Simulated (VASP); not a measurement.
# MoP in VASP: further runs

Runs on MoP. Level: PBE. Tasks: single point.

All numbers are computed with VASP 6.6.1; they aren't measurements. Logs are shortened: lines on timing, memory, paths and dates and some standing lists are left out, and cuts for length are marked.

## 1. The cell of the first run

The cell holds a slab with vacuum, 8 atoms: a = 3.195 Å, b = 3.241 Å, c = 32.292 Å, α = 90.00°, β = 90.00°, γ = 90.00°.

## 2. Single point, PBE

Contents of INCAR:

```
PREC = Accurate ; ENCUT = 400
EDIFF = 1E-6 ; ISMEAR = 0
SIGMA = 0.1 ; LREAL = False
LASPH = True ; NELM = 120
ALGO = Normal ; ISIF = 2
LWAVE = False ; LCHARG = True
LDIPOL = True ; IDIPOL = 3
DIPOL = 0.5 0.5 0.500 ; GGA = PE
LELF = True ; LVHAR = True
LVACPOTAV = True ; NBANDS = 48
GGA_COMPAT = False ; NELMDL = -8
```

Contents of KPOINTS:

```
Automatic mesh
0
Gamma
  11 11 1
```

Contents of POSCAR:

```
MoP
1.0
    3.1952266600      0.0000000000      0.0000000000
    0.0000000000      3.2410431082      0.0000000000
    0.0000000000      0.0000000000     32.2916941103
P Mo
4 4
Direct
    0.5000000000      0.5000000000      0.3406448718
    0.5000000000      0.0000000000      0.4275658508
    0.5000000000      0.5000000000      0.5144868298
    0.5000000000      0.0000000000      0.6014078089
    0.0000000000      0.5000000000      0.3985921911
    0.0000000000      0.0000000000      0.4855131702
    0.0000000000      0.5000000000      0.5724341492
    0.0000000000      0.0000000000      0.6593551282
```

Potentials or basis: VASP PAW PBE potentials, release 64 (P, Mo_sv).

Started as:

```bash
cat potpaw_PBE.64/P/POTCAR potpaw_PBE.64/Mo_sv/POTCAR > POTCAR
mpirun -np 1 vasp_std > vasp.out
```

OUTCAR:

```text
PREC = Accurate
   ENCUT = 400
   EDIFF = 1E-6
   ISMEAR = 0
   LREAL = False
   LASPH = True
   NELM = 120
   ISIF = 2
   GGA = PE
   NELMDL = -8

 ion  position               nearest neighbor table
   1  0.500  0.500  0.341-   5 2.46   5 2.46
   2  0.500  0.000  0.428-   5 2.46   5 2.46   5 2.46   5 2.46   6 2.46   6 2.46
   3  0.500  0.500  0.514-   6 2.46   6 2.46   6 2.46   6 2.46   7 2.46   7 2.46
   4  0.500  0.000  0.601-   8 2.46   8 2.46   7 2.46   7 2.46   7 2.46   7 2.46
   5  0.000  0.500  0.399-   1 2.46   1 2.46   2 2.46   2 2.46   2 2.46   2 2.46   6 3.24   6 3.24

   6  0.000  0.000  0.486-   3 2.46   3 2.46   3 2.46   3 2.46   2 2.46   2 2.46   7 3.24   7 3.24
                             5 3.24   5 3.24
   7  0.000  0.500  0.572-   4 2.46   4 2.46   4 2.46   4 2.46   3 2.46   3 2.46   8 3.24   8 3.24
                             6 3.24   6 3.24
   8  0.000  0.000  0.659-   4 2.46   4 2.46   7 3.24   7 3.24

  LATTYP: Found a simple orthorhombic cell.
 ALAT       =     3.1952266600
 B/A-ratio  =     1.0143390291
 C/A-ratio  =    10.1062295563

  Lattice vectors:

 A1 = (   3.1952266600,   0.0000000000,   0.0000000000)
 A2 = (   0.0000000000,   3.2410431082,   0.0000000000)
 A3 = (   0.0000000000,   0.0000000000,  32.2916941103)

Analysis of symmetry for initial positions (statically):
=====================================================================
 Subroutine PRICEL returns:
 Original cell was already a primitive cell.

 Routine SETGRP: Setting up the symmetry group for a
 simple orthorhombic supercell.

 Subroutine GETGRP returns: Found  4 space group operations
 (whereof  4 operations were pure point group operations)
 out of a pool of  8 trial point group operations.

The static configuration has the point symmetry C_2v.

Analysis of symmetry for dynamics (positions and initial velocities):
=====================================================================
 Subroutine PRICEL returns:
 Original cell was already a primitive cell.

 Routine SETGRP: Setting up the symmetry group for a
 simple orthorhombic supercell.

 Subroutine GETGRP returns: Found  4 space group operations
 (whereof  4 operations were pure point group operations)
 out of a pool of  8 trial point group operations.

The dynamic configuration has the point symmetry C_2v.

 Subroutine INISYM returns: Found  4 space group operations
 (whereof  4 operations are pure point group operations),
 and found     1 'primitive' translations

----------------------------------------------------------------------------------------

                                     Primitive cell

  volume of cell :     334.4085

  direct lattice vectors                    reciprocal lattice vectors
     3.195226660  0.000000000  0.000000000     0.312966843  0.000000000  0.000000000
     0.000000000  3.241043108  0.000000000     0.000000000  0.308542641  0.000000000
     0.000000000  0.000000000 32.291694110     0.000000000  0.000000000  0.030967716

  length of vectors
     3.195226660  3.241043108 32.291694110     0.312966843  0.308542641  0.030967716

  position of ions in fractional coordinates (direct lattice)
     0.500000000  0.500000000  0.340644872
     0.500000000  0.000000000  0.427565851
     0.500000000  0.500000000  0.514486830
     0.500000000  0.000000000  0.601407809
     0.000000000  0.500000000  0.398592191
     0.000000000  0.000000000  0.485513170
     0.000000000  0.500000000  0.572434149
     0.000000000  0.000000000  0.659355128

  ion indices of the primitive-cell ions
   primitive index   ion index
                 1           1
                 2           2
                 3           3
                 4           4
                 5           5
                 6           6
                 7           7
                 8           8

----------------------------------------------------------------------------------------

 KPOINTS: Automatic mesh

Automatic generation of k-mesh.
 Grid dimensions read from file:
 generate k-points for:   11   11    1

 Generating k-lattice:

  Cartesian coordinates                     Fractional coordinates (reciprocal lattice)
     0.028451531  0.000000000  0.000000000     0.090909091  0.000000000  0.000000000
     0.000000000  0.028049331  0.000000000     0.000000000  0.090909091  0.000000000
     0.000000000  0.000000000  0.030967716     0.000000000  0.000000000  1.000000000

  Length of vectors
     0.028451531  0.028049331  0.030967716

  Shift w.r.t. Gamma in fractional coordinates (k-lattice)
     0.000000000  0.000000000  0.000000000

 Subroutine IBZKPT returns following result:
 ===========================================

 Found     36 irreducible k-points:

 Following reciprocal coordinates:
            Coordinates               Weight
  0.000000  0.000000  0.000000      1.000000
  0.090909  0.000000  0.000000      2.000000
  0.181818  0.000000  0.000000      2.000000
  0.272727  0.000000  0.000000      2.000000
  0.363636  0.000000  0.000000      2.000000
  0.454545  0.000000  0.000000      2.000000
[... 16 lines left out ...]
  0.363636  0.272727  0.000000      4.000000
  0.454545  0.272727  0.000000      4.000000
 [... further k-points ...]
   k-points           NKPTS =     36   k-points in BZ     NKDIM =     36   number of bands    NBANDS=     48
   number of dos      NEDOS =    301   number of ions     NIONS =      8
   total plane-waves  NPLWV = 124416
   dimension x,y,z NGX =    24 NGY =   24 NGZ =  216
   dimension x,y,z NGXF=    48 NGYF=   48 NGZF=  432
   ions per type =               4   4
   NGX,Y,Z   is equivalent  to a cutoff of  12.49, 12.31, 11.12 a.u.
   NGXF,Y,Z  is equivalent  to a cutoff of  24.97, 24.62, 22.24 a.u.
 SYSTEM =  unknown system
   PREC   = accura    normal or accurate (medium, high low for compatibility)
   ISTART =      0    job   : 0-new  1-cont  2-samecut
   ICHARG =      2    charge: 1-file 2-atom 10-const
   ISPIN  =      1    spin polarized calculation?
   LNONCOLLINEAR =      F non collinear calculations
   LSORBIT =      F    spin-orbit coupling
   LASPH  =      T    aspherical Exc in radial PAW
   ENCUT  =  400.0 eV  29.40 Ry    5.42 a.u.   5.21  5.29 52.66*2*pi/ulx,y,z
   NELM   =    120;   NELMIN=  2; NELMDL= -8     # of ELM steps
   EDIFF  = 0.1E-05   stopping-criterion for ELM
   LREAL  =      F    real-space projection
   EDIFFG = 0.1E-04   stopping-criterion for IOM
   NSW    =      0    number of steps for IOM
   IBRION =     -1    ionic relax: 0-MD 1-quasi-New 2-CG
   NFREE  =      0    steps in history (QN), initial steepest desc. (CG)
   ISIF   =      2    stress and relaxation
   ISYM   =      2    0-nonsym 1-usesym 2-fastsym
   POTIM  = 0.5000    time-step for ionic-motion
   TEBEG  =    0.0;   TEEND  =   0.0 temperature during run
   PSTRESS=    0.0 pullay stress
   NELECT =      76.0000    total number of electrons
   NUPDOWN=      -1.0000    fix difference up-down
   EMIN   =  10.00;   EMAX   =-10.00  energy-range for DOS
   EFERMI =   0.00;   METHOD = LEGACY
   ISMEAR =     0;   SIGMA  =   0.10  broadening in eV -4-tet -1-fermi 0-gaus
   EFERMI_NEDOS =   21; number of points for ismear=-14 and -15
   IALGO  =     38    algorithm
   IMIX   =      4    mixing-type and parameters
     AMIX     =   0.40;   BMIX     =  1.00
     AMIX_MAG =   1.60;   BMIX_MAG =  1.00
  volume/ion in A,a.u.               =      41.80       282.09
  Fermi-wavevector in a.u.,A,eV,Ry     =   0.999049  1.887929 13.579969  0.998100
  Thomas-Fermi vector in A             =   2.131314
   LORBIT       =      0    0 simple, 1 ext, 2 COOP (PROOUT), +10 PAW based schemes
   GGA     = PE    functional components
   LHFCALC =     F    Hartree Fock is set to
   AEXX    =    0.0000 exact exchange contribution
   IVDW    =     0    specifies the selected vdW correction
   LEPSILON=     F    determine dielectric tensor
   LRPA    =     F    only Hartree local field effects (RPA)
 non-spin polarized calculation
 Gauss-broadening in eV      SIGMA  =   0.10
  energy-cutoff  :      400.00
  volume of cell :      334.41
 maximum number of plane-waves:      6128
 NGX is ok and might be reduce to    24

 dipolmoment           0.000000      0.000000      0.002977 electrons x Angstroem

 number of electron      76.0000000 magnetization

 dipolmoment           0.000000      0.000000     -0.094317 electrons x Angstroem

 Free energy of the ion-electron system (eV)
  ---------------------------------------------------
  ext. energy  EPLUGINS =         0.00000000
  ---------------------------------------------------
  free energy    TOTEN  =       -65.53546947 eV

  energy without entropy =      -65.50709818  energy(sigma->0) =      -65.52128383

 E-fermi :   0.7270     XC(G=0):  -5.1571

 val. band max:        0.7253188959   @ k =   0.4545   0.0000   0.0000
 cond. band min:       0.7697478372   @ k =   0.0000   0.3636   0.0000
 fundamental gap:      0.0444289413
 Fermi energy:         0.7270161477

 k-point     1 :       0.0000    0.0000    0.0000
  band No.  band energies     occupation
      1     -60.4202      2.00000
      2     -60.3816      2.00000
      3     -60.3420      2.00000
      4     -60.1604      2.00000
      5     -34.6569      2.00000
      6     -34.5334      2.00000
[... 40 lines left out ...]
     47       3.1852      0.00000
     48       3.4364      0.00000

 k-point     2 :       0.0909    0.0000    0.0000
  band No.  band energies     occupation
      1     -60.4187      2.00000
      2     -60.3801      2.00000
      3     -60.3407      2.00000
      4     -60.1588      2.00000
      5     -34.6537      2.00000
      6     -34.5559      2.00000
[... 40 lines left out ...]
     47       3.4611      0.00000
     48       3.6080      0.00000

 k-point     3 :       0.1818    0.0000    0.0000
  band No.  band energies     occupation
      1     -60.4146      2.00000
      2     -60.3760      2.00000
      3     -60.3372      2.00000
      4     -60.1548      2.00000
      5     -34.6451      2.00000
      6     -34.6162      2.00000
[... 40 lines left out ...]
     47       3.8164      0.00000
     48       4.1849      0.00000

 k-point     4 :       0.2727    0.0000    0.0000
  band No.  band energies     occupation
      1     -60.4092      2.00000
      2     -60.3706      2.00000
      3     -60.3326      2.00000
      4     -60.1495      2.00000
      5     -34.6941      2.00000
      6     -34.6638      2.00000
[... 958 lines left out ...]
     47       3.6833      0.00000
     48       3.9886      0.00000

 k-point    23 :       0.3636    0.2727    0.0000
  band No.  band energies     occupation
      1     -60.3947      2.00000
      2     -60.3579      2.00000
      3     -60.3217      2.00000
      4     -60.1362      2.00000
      5     -34.7398      2.00000
      6     -34.7166      2.00000
[... 40 lines left out ...]
     47       3.9305      0.00000
     48       4.1366      0.00000

 k-point    24 :       0.4545    0.2727    0.0000
  band No.  band energies     occupation
      1     -60.3918      2.00000
      2     -60.3550      2.00000
      3     -60.3192      2.00000
      4     -60.1333      2.00000
      5     -34.7798      2.00000
      6     -34.7554      2.00000
[... 40 lines left out ...]
     47       3.7048      0.00000
     48       4.1168      0.00000

 [... further k-points ...]

------------------------ aborting loop because EDIFF is reached ----------------------------------------

  FORCE on cell =-STRESS in cart. coord.  units (eV):
  Direction    XX          YY          ZZ          XY          YZ          ZX
  --------------------------------------------------------------------------------------
  -------------------------------------------------------------------------------------
  Total       -6.5887464     -6.7435241     -3.8795005      0.0000000      0.0000000      0.0000000
  in kB      -31.5672001    -32.3087526    -18.5869911      0.0000000      0.0000000      0.0000000
  external PRESSURE =     -27.4876479 kB  Pullay stress =       0.0000000 kB

 VOLUME and BASIS-vectors are now :
 -----------------------------------------------------------------------------
  energy-cutoff  :      400.00
  volume of cell :      334.41
      direct lattice vectors                 reciprocal lattice vectors
     3.195226660  0.000000000  0.000000000     0.312966843  0.000000000  0.000000000
     0.000000000  3.241043108  0.000000000     0.000000000  0.308542641  0.000000000
     0.000000000  0.000000000 32.291694110     0.000000000  0.000000000  0.030967716

 POSITION                                       TOTAL-FORCE (eV/Angst)
 -----------------------------------------------------------------------------------
      1.59761      1.62052     11.00000         0.000000      0.000000     -0.104771
      1.59761      0.00000     13.80683         0.000000      0.000000     -0.116769
      1.59761      1.62052     16.61365         0.000000      0.000000      0.013611
      1.59761      0.00000     19.42048         0.000000      0.000000      1.766286
      0.00000      1.62052     12.87122         0.000000      0.000000      0.185123
      0.00000      0.00000     15.67804         0.000000      0.000000     -0.010044
      0.00000      1.62052     18.48487         0.000000      0.000000      0.191146
      0.00000      0.00000     21.29169         0.000000      0.000000     -1.924582
 -----------------------------------------------------------------------------------
    total drift:                               -0.000000      0.000000     -0.000219

  FREE ENERGIE OF THE ION-ELECTRON SYSTEM (eV)
  ---------------------------------------------------
  free  energy   TOTEN  =       -65.5354694737 eV

  energy  without entropy=      -65.5070981843  energy(sigma->0) =      -65.52128383

 vacuum level on the upper side and lower side of the slab         5.008         6.657
```

It took 24 min on 1 thread of Oxide Virtual Turin-like, shared host; peak memory 0.48 GiB.

What came out:

- Free energy: -65.5355 eV
- Largest force: 1.925 eV/Å
- Band gap on the k mesh: zero (bands 38 and 39 overlap by 1.18 eV)

Forces in eV/Å, atoms in the order of the input:
```
P    0.000  0.000 -0.105
P    0.000  0.000 -0.117
P    0.000  0.000  0.014
P    0.000  0.000  1.766
Mo   0.000  0.000  0.185
Mo   0.000  0.000 -0.010
Mo   0.000  0.000  0.191
Mo   0.000  0.000 -1.925
```

Levels at points of the mesh, in eV from the Fermi level:
```tsv
k point	band 36	band 37	band 38	band 39	band 40	band 41
(0.00, 0.00, 0.00)	-0.24	-0.22	-0.22	0.07	0.32	0.75
```

## 3. Single point, PBE (atoms taken out)

Contents of INCAR:

```
PREC = Accurate
ENCUT = 400
EDIFF = 1E-6
ISMEAR = 0
SIGMA = 0.1
LREAL = False
LASPH = True
NELM = 120
ALGO = Normal
ISIF = 2
LWAVE = False
LCHARG = False
LDIPOL = True
IDIPOL = 3
DIPOL = 0.5 0.5 0.500
GGA = PE
NBANDS = 58
GGA_COMPAT = False
NELMDL = -8
```

Contents of KPOINTS:

```
regular mesh
0
Gamma
  11 11 1
```

Contents of POSCAR:

```
MoP
1.0
    3.1952266600      0.0000000000      0.0000000000
    0.0000000000      3.2410431082      0.0000000000
    0.0000000000      0.0000000000     28.0985197767
P Mo
5 5
Direct
    0.5000000000      0.5000000000      0.2669179750
    0.5000000000      0.0000000000      0.3668102714
    0.5000000000      0.5000000000      0.4667025679
    0.5000000000      0.0000000000      0.5665948643
    0.5000000000      0.5000000000      0.6664871607
    0.0000000000      0.5000000000      0.3335128393
    0.0000000000      0.0000000000      0.4334051357
    0.0000000000      0.5000000000      0.5332974321
    0.0000000000      0.0000000000      0.6331897286
    0.0000000000      0.5000000000      0.7330820250
```

Potentials or basis: VASP PAW PBE potentials, release 64 (P, Mo_sv).

Started as:

```bash
cat potpaw_PBE.64/P/POTCAR potpaw_PBE.64/Mo_sv/POTCAR > POTCAR
mpirun -np 1 vasp_std > vasp.out
```

It took 52 min on 1 thread of Oxide Virtual Turin-like, shared host; peak memory 0.47 GiB.

The run converged. Its results:

```yaml
Free_energy: -83.1863 eV
Largest_force: 1.905 eV/Å
Band_gap_on_the_k_mesh: zero (an odd number of electrons rules out a gap without spin polarisation)
```

Forces in eV/Å, atoms in the order of the input:
```
P    0.000  0.000 -0.088
P    0.000  0.000 -0.124
P    0.000  0.000 -0.084
P    0.000  0.000  0.112
P    0.000  0.000  1.802
Mo   0.000  0.000  0.136
Mo   0.000  0.000  0.120
Mo   0.000  0.000 -0.013
Mo   0.000  0.000  0.042
Mo   0.000  0.000 -1.905
```

Levels at points of the mesh, in eV from the Fermi level:
```csv
k point,band 46,band 47,band 48,band 49,band 50,band 51
"(0.00, 0.00, 0.00)",-0.23,-0.18,-0.07,0.14,0.33,0.76
```

Caveat: the cell differs from its parent crystal (atoms taken out); an odd number of electrons without spin polarisation forces a metal; a magnetic or distorted state may lie lower.

The gap in the log of VASP goes by the Fermi energy; the results here count the filled bands.